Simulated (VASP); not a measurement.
# HOs12 (a cell with a defect) in VASP: a series of runs

HOs12 (a cell with a defect) is run at these levels: PBE; tasks: single point.

All numbers are computed with VASP 6.6.1; they aren't measurements. Logs are shortened: lines on timing, memory, paths and dates and some standing lists are left out, and cuts for length are marked.

### Step 1. The cell of the first run

The cell holds a defect, 13 atoms: a = 5.480 Å, b = 8.220 Å, c = 4.326 Å, α = 90.00°, β = 90.00°, γ = 120.00°.

### Step 2. Single point, PBE

The input, INCAR:

```
  ALGO = Normal
  EDIFF = 1E-6
  ENCUT = 520
  GGA = PE
  ISIF = 2
  ISMEAR = -1
  LASPH = True
  LCHARG = True
  LELF = True
  LREAL = False
  LVHAR = True
  LWAVE = False
  NBANDS = 60
  NELM = 80
  PREC = Accurate
  SIGMA = 0.15
```

The input, KPOINTS:

```
k-points
0
Gamma
  4 3 4
```

The input, POSCAR:

```
HOs12
1.0
    5.4800000000      0.0000000000      0.0000000000
   -4.1100000000      7.1187290000      0.0000000000
    0.0000000000      0.0000000000      4.3264600000
Os H
12 1
Direct
   -0.0016806816      0.0055206484     -0.0046227170
    0.1657269004      0.2120884220      0.5121276979
    0.0006168535      0.3350317170     -0.0007858619
    0.1765706219      0.5562790773      0.4993227720
   -0.0069782542      0.6771433496      0.0159252599
    0.1665997915      0.8870965590      0.4977972754
    0.5040742725     -0.0037647170     -0.0011094521
    0.6695008018      0.2146872005      0.4884362735
    0.4821217670      0.3327560299      0.0130591754
    0.6786836968      0.5622351968      0.5087300010
    0.5051824716      0.6703162882     -0.0242692640
    0.6610785495      0.8837251706      0.4936368301
    0.7873823440      0.4608406922      0.8001229643
```

Potentials or basis: VASP PAW PBE potentials, release 64 (Os, H).

Command:

```sh
> cat potpaw_PBE.64/Os/POTCAR potpaw_PBE.64/H/POTCAR > POTCAR
> mpirun -np 1 vasp_std > vasp.out
```

OUTCAR:

```text
EDIFF = 1E-6
   ENCUT = 520
   GGA = PE
   ISIF = 2
   ISMEAR = -1
   LASPH = True
   LREAL = False
   NELM = 80
   PREC = Accurate

 ion  position               nearest neighbor table
   1  0.998  0.006  0.995-   2 2.56   7 2.67   9 2.67   2 2.68  12 2.69   5 2.69  12 2.70   3 2.70
                             6 2.71   6 2.72  11 2.73   7 2.81
   2  0.166  0.212  0.512-   1 2.56   9 2.63   9 2.64   6 2.67   1 2.68   3 2.68   8 2.73  12 2.73
                             8 2.75   3 2.77   4 2.80  10 2.85
   3  0.001  0.335  0.999-  13 2.09   8 2.64   9 2.65   4 2.68   4 2.68   2 2.68   1 2.70   8 2.71
                             7 2.75  11 2.76   2 2.77   9 2.83   5 2.83
   4  0.177  0.556  0.499-  11 2.58  12 2.67   3 2.68   3 2.68   5 2.72  10 2.73   6 2.75  11 2.75
                            10 2.75   8 2.79   2 2.80   5 2.83
   5  0.993  0.677  0.016-  13 1.82   6 2.57  10 2.60  11 2.65  10 2.65   1 2.69   6 2.70   4 2.72
                             7 2.72   9 2.82   4 2.83   3 2.83  11 2.84
   6  0.167  0.887  0.498-   5 2.57  10 2.67   2 2.67   7 2.69   7 2.70   5 2.70   1 2.71  12 2.72
                             1 2.72   8 2.73   4 2.75  12 2.76
   7  0.504  0.996  0.999-   8 2.63  12 2.64   1 2.67  12 2.68  11 2.68   6 2.69   6 2.70   8 2.70
                             5 2.72   3 2.75   1 2.81   9 2.83
   8  0.670  0.215  0.488-   7 2.63   3 2.64   9 2.69  12 2.70   7 2.70   3 2.71   6 2.73   2 2.73
                             2 2.75   4 2.79  10 2.83   9 2.85
   9  0.482  0.333  0.013-  13 1.73   2 2.63   2 2.64   3 2.65   1 2.67   8 2.69  10 2.70  11 2.72
                            10 2.73   5 2.82   7 2.83   3 2.83   8 2.85
  10  0.679  0.562  0.509-  13 1.77  11 2.57   5 2.60   5 2.65   6 2.67  12 2.69   9 2.70   4 2.73
                             9 2.73   4 2.75  11 2.80   8 2.83   2 2.85
  11  0.505  0.670  0.976-  10 2.57  12 2.58   4 2.58   5 2.65   7 2.68  12 2.71   9 2.72   1 2.73
                             4 2.75   3 2.76  10 2.80   5 2.84
  12  0.661  0.884  0.494-  11 2.58   7 2.64   4 2.67   7 2.68   1 2.69  10 2.69   8 2.70   1 2.70
                            11 2.71   6 2.72   2 2.73   6 2.76
  13  0.787  0.461  0.800-   9 1.73  10 1.77   5 1.82   3 2.09

  LATTYP: Found a simple monoclinic cell.
 ALAT       =     5.4800000000
 B/A-ratio  =     0.7895000000
 C/A-ratio  =     1.3228756879
 COS(beta)  =    -0.1889822319

  Lattice vectors:

 A1 = (   5.4800000000,   0.0000000000,   0.0000000000)
 A2 = (   0.0000000000,   0.0000000000,   4.3264600000)
 A3 = (  -1.3700000000,  -7.1187290000,   0.0000000000)

Analysis of symmetry for initial positions (statically):
=====================================================================
 Subroutine PRICEL returns:
 Original cell was already a primitive cell.

 Routine SETGRP: Setting up the symmetry group for a
 simple monoclinic supercell.

 Subroutine GETGRP returns: Found  1 space group operations
 (whereof  1 operations were pure point group operations)
 out of a pool of  4 trial point group operations.

The static configuration has the point symmetry C_1 .

Analysis of symmetry for dynamics (positions and initial velocities):
=====================================================================
 Subroutine PRICEL returns:
 Original cell was already a primitive cell.

 Routine SETGRP: Setting up the symmetry group for a
 simple monoclinic supercell.

 Subroutine GETGRP returns: Found  1 space group operations
 (whereof  1 operations were pure point group operations)
 out of a pool of  4 trial point group operations.

The dynamic configuration has the point symmetry C_1 .

 Subroutine INISYM returns: Found  1 space group operations
 (whereof  1 operations are pure point group operations),
 and found     1 'primitive' translations

----------------------------------------------------------------------------------------

                                     Primitive cell

  volume of cell :     168.7780

  direct lattice vectors                    reciprocal lattice vectors
     5.480000000  0.000000000  0.000000000     0.182481752  0.105355886  0.000000000
    -4.110000000  7.118729000  0.000000000     0.000000000  0.140474514  0.000000000
     0.000000000  0.000000000  4.326460000     0.000000000  0.000000000  0.231135848

  length of vectors
     5.480000000  8.220000157  4.326460000     0.210711776  0.140474514  0.231135848

  position of ions in fractional coordinates (direct lattice)
     0.998319318  0.005520648  0.995377283
     0.165726900  0.212088422  0.512127698
     0.000616853  0.335031717  0.999214138
     0.176570622  0.556279077  0.499322772
     0.993021746  0.677143350  0.015925260
     0.166599791  0.887096559  0.497797275
     0.504074272  0.996235283  0.998890548
     0.669500802  0.214687201  0.488436273
     0.482121767  0.332756030  0.013059175
     0.678683697  0.562235197  0.508730001
     0.505182472  0.670316288  0.975730736
     0.661078549  0.883725171  0.493636830
     0.787382344  0.460840692  0.800122964

  ion indices of the primitive-cell ions
   primitive index   ion index
                 1           1
                 2           2
                 3           3
                 4           4
                 5           5
                 6           6
                 7           7
                 8           8
                 9           9
                10          10
                11          11
                12          12
                13          13

----------------------------------------------------------------------------------------

 KPOINTS: k-points

Automatic generation of k-mesh.
 Grid dimensions read from file:
 generate k-points for:    4    3    4

 Generating k-lattice:

  Cartesian coordinates                     Fractional coordinates (reciprocal lattice)
     0.045620438  0.026338971  0.000000000     0.250000000  0.000000000  0.000000000
     0.000000000  0.046824838  0.000000000     0.000000000  0.333333333  0.000000000
     0.000000000  0.000000000  0.057783962     0.000000000  0.000000000  0.250000000

  Length of vectors
     0.052677944  0.046824838  0.057783962

  Shift w.r.t. Gamma in fractional coordinates (k-lattice)
     0.000000000  0.000000000  0.000000000

 Subroutine IBZKPT returns following result:
 ===========================================

 Found     26 irreducible k-points:

 Following reciprocal coordinates:
            Coordinates               Weight
  0.000000  0.000000  0.000000      1.000000
  0.250000  0.000000  0.000000      2.000000
  0.500000  0.000000  0.000000      1.000000
  0.000000  0.333333  0.000000      2.000000
  0.250000  0.333333  0.000000      2.000000
  0.500000  0.333333  0.000000      2.000000
[... 16 lines left out ...]
  0.000000  0.333333  0.500000      2.000000
  0.250000  0.333333  0.500000      2.000000
 [... further k-points ...]
   k-points           NKPTS =     26   k-points in BZ     NKDIM =     26   number of bands    NBANDS=     60
   number of dos      NEDOS =    301   number of ions     NIONS =     13
   total plane-waves  NPLWV =  86016
   dimension x,y,z NGX =    42 NGY =   64 NGZ =   32
   dimension x,y,z NGXF=    84 NGYF=  128 NGZF=   64
   ions per type =              12   1
   NGX,Y,Z   is equivalent  to a cutoff of  12.74, 12.94, 12.30 a.u.
   NGXF,Y,Z  is equivalent  to a cutoff of  25.48, 25.89, 24.59 a.u.
 SYSTEM =  unknown system
   PREC   = accura    normal or accurate (medium, high low for compatibility)
   ISTART =      0    job   : 0-new  1-cont  2-samecut
   ICHARG =      2    charge: 1-file 2-atom 10-const
   ISPIN  =      1    spin polarized calculation?
   LNONCOLLINEAR =      F non collinear calculations
   LSORBIT =      F    spin-orbit coupling
   LASPH  =      T    aspherical Exc in radial PAW
   ENCUT  =  520.0 eV  38.22 Ry    6.18 a.u.  10.19 15.28  8.04*2*pi/ulx,y,z
   NELM   =     80;   NELMIN=  2; NELMDL= -5     # of ELM steps
   EDIFF  = 0.1E-05   stopping-criterion for ELM
   LREAL  =      F    real-space projection
   EDIFFG = 0.1E-04   stopping-criterion for IOM
   NSW    =      0    number of steps for IOM
   IBRION =     -1    ionic relax: 0-MD 1-quasi-New 2-CG
   NFREE  =      0    steps in history (QN), initial steepest desc. (CG)
   ISIF   =      2    stress and relaxation
   ISYM   =      2    0-nonsym 1-usesym 2-fastsym
   POTIM  = 0.5000    time-step for ionic-motion
   TEBEG  =    0.0;   TEEND  =   0.0 temperature during run
   PSTRESS=    0.0 pullay stress
   NELECT =      97.0000    total number of electrons
   NUPDOWN=      -1.0000    fix difference up-down
   EMIN   =  10.00;   EMAX   =-10.00  energy-range for DOS
   EFERMI =   0.00;   METHOD = LEGACY
   ISMEAR =    -1;   SIGMA  =   0.15  broadening in eV -4-tet -1-fermi 0-gaus
   EFERMI_NEDOS =   21; number of points for ismear=-14 and -15
   IALGO  =     38    algorithm
   IMIX   =      4    mixing-type and parameters
     AMIX     =   0.40;   BMIX     =  1.00
     AMIX_MAG =   1.60;   BMIX_MAG =  1.00
  volume/ion in A,a.u.               =      12.98        87.61
  Fermi-wavevector in a.u.,A,eV,Ry     =   1.361111  2.572127 25.206464  1.852623
  Thomas-Fermi vector in A             =   2.487715
   LORBIT       =      0    0 simple, 1 ext, 2 COOP (PROOUT), +10 PAW based schemes
   GGA     = PE    functional components
   LHFCALC =     F    Hartree Fock is set to
   AEXX    =    0.0000 exact exchange contribution
   IVDW    =     0    specifies the selected vdW correction
   LEPSILON=     F    determine dielectric tensor
   LRPA    =     F    only Hartree local field effects (RPA)
 non-spin polarized calculation
  energy-cutoff  :      520.00
  volume of cell :      168.78
 maximum number of plane-waves:      4560
 NGX is ok and might be reduce to    42

 number of electron      97.0000001 magnetization

 Free energy of the ion-electron system (eV)
  ---------------------------------------------------
  ext. energy  EPLUGINS =         0.00000000
  ---------------------------------------------------
  free energy    TOTEN  =      -136.89111798 eV

  energy without entropy =     -136.42229013  energy(sigma->0) =     -136.65670406

 E-fermi :   9.6899     XC(G=0): -14.0685

 val. band max:        9.6880098277   @ k =   0.2500  -0.3333   0.2500
 cond. band min:       9.6900308654   @ k =   0.2500   0.0000   0.2500
 fundamental gap:      0.0020210377
 Fermi energy:         9.6899158032

 k-point     1 :       0.0000    0.0000    0.0000
  band No.  band energies     occupation
      1      -2.1745      2.00000
      2       0.2426      2.00000
      3       1.6833      2.00000
      4       1.7643      2.00000
      5       2.1147      2.00000
      6       2.3876      2.00000
[... 52 lines left out ...]
     59      11.7931      0.00000
     60      11.8619      0.00000

 k-point     2 :       0.2500    0.0000    0.0000
  band No.  band energies     occupation
      1      -1.7343      2.00000
      2       0.2655      2.00000
      3       1.5985      2.00000
      4       1.9791      2.00000
      5       2.2130      2.00000
      6       2.4297      2.00000
[... 52 lines left out ...]
     59      11.3479      0.00003
     60      11.5746      0.00001

 k-point     3 :       0.5000    0.0000    0.0000
  band No.  band energies     occupation
      1      -1.2031      2.00000
      2       0.7513      2.00000
      3       1.0105      2.00000
      4       1.4281      2.00000
      5       2.4113      2.00000
      6       2.9218      2.00000
[... 1312 lines left out ...]
     59      11.6368      0.00000
     60      11.6924      0.00000

 k-point    24 :       0.2500    0.3333    0.5000
  band No.  band energies     occupation
      1      -0.9657      2.00000
      2       2.1098      2.00000
      3       2.1285      2.00000
      4       2.2422      2.00000
      5       2.2806      2.00000
      6       2.3476      2.00000
[... 52 lines left out ...]
     59      11.4189      0.00002
     60      11.4549      0.00002

 [... further k-points ...]
[... 5 lines left out ...]
  --------------------------------------------------------------------------------------
  -------------------------------------------------------------------------------------
  Total       13.5083082     15.4712785     17.7839665      0.7929813     -0.6382387     -0.2882429
  in kB      128.2318275    146.8659354    168.8198472      7.5276218     -6.0586795     -2.7362361
  external PRESSURE =     147.9725367 kB  Pullay stress =       0.0000000 kB

 VOLUME and BASIS-vectors are now :
 -----------------------------------------------------------------------------
  energy-cutoff  :      520.00
  volume of cell :      168.78
      direct lattice vectors                 reciprocal lattice vectors
     5.480000000  0.000000000  0.000000000     0.182481752  0.105355886  0.000000000
    -4.110000000  7.118729000  0.000000000     0.000000000  0.140474514  0.000000000
     0.000000000  0.000000000  4.326460000     0.000000000  0.000000000  0.231135848

 POSITION                                       TOTAL-FORCE (eV/Angst)
 -----------------------------------------------------------------------------------
      5.44810      0.03930      4.30646         0.552945     -0.747020      0.513762
      0.03650      1.50980      2.21570        -1.008543      1.490586     -1.044988
     -1.37360      2.38500      4.32306         0.552676     -0.456824      0.228747
     -1.31870      3.96000      2.16030        -0.839899     -0.072968     -0.531282
      2.65870      4.82040      0.06890         2.002362     -0.131523     -0.580825
     -2.73300      6.31500      2.15370         0.056262      0.648748      0.322636
     -1.33220      7.09193      4.32166        -0.796666      0.365943     -0.168132
      2.78650      1.52830      2.11320        -0.752001      0.518904      0.627474
      1.27440      2.36880      0.05650         0.769404     -0.931702      0.217729
      1.40840      4.00240      2.20100        -1.409566     -0.723775     -1.576901
      0.01340      4.77180      4.22146        -0.545411     -0.307904      2.151878
     -0.00940      6.29100      2.13570         0.288394      0.700506      0.159076
      2.42080      3.28060      3.46170         1.130043     -0.352969     -0.319173
 -----------------------------------------------------------------------------------
    total drift:                                0.000063     -0.000055     -0.000156

  FREE ENERGIE OF THE ION-ELECTRON SYSTEM (eV)
  ---------------------------------------------------
  free  energy   TOTEN  =      -136.8911179804 eV

  energy  without entropy=     -136.4222901346  energy(sigma->0) =     -136.65670406
```

Run time: 7.5 min. Hardware: 1 thread of Intel Xeon (Emerald Rapids), shared host; peak memory 0.38 GiB.

What came out:

| Property | Result |
| --- | --- |
| Free energy | -136.8911 eV |
| Pressure | 14.8 GPa |
| Largest force | 2.241 eV/Å |
| Band gap on the k mesh | zero (an odd number of electrons rules out a gap without spin polarisation) |

Forces on the atoms (eV/Å):
```
Os   0.553 -0.747  0.514
Os  -1.009  1.491 -1.045
Os   0.553 -0.457  0.229
Os  -0.840 -0.073 -0.531
Os   2.002 -0.132 -0.581
Os   0.056  0.649  0.323
Os  -0.797  0.366 -0.168
Os  -0.752  0.519  0.627
Os   0.769 -0.932  0.218
Os  -1.410 -0.724 -1.577
Os  -0.545 -0.308  2.152
Os   0.288  0.701  0.159
H    1.130 -0.353 -0.319
```

Levels at points of the mesh, in eV from the Fermi level:
```
           k point  band 45  band 46  band 47  band 48  band 49  band 50  band 51  band 52
(0.00, 0.00, 0.00)    -0.53     0.04     0.14     0.36     0.41     0.51     0.65     0.71
(0.50, 0.00, 0.00)    -1.02    -0.91    -0.80    -0.62    -0.51    -0.45    -0.18    -0.07
(0.00, 0.00, 0.50)    -1.21    -1.13    -0.49    -0.32     0.54     0.58     0.72     0.76
(0.50, 0.00, 0.50)    -1.53    -1.49    -1.44    -1.41     0.50     0.55     0.65     0.68
```

Caveat: the k points lie up to 0.36 Å⁻¹ apart, too coarse for converged energies and pressures of a metal; spin-orbit coupling is left out, which moves the levels of the heavy elements.

(Continued in part 2 of 2.)

The gap in the log of VASP goes by the Fermi energy; the results here count the filled bands.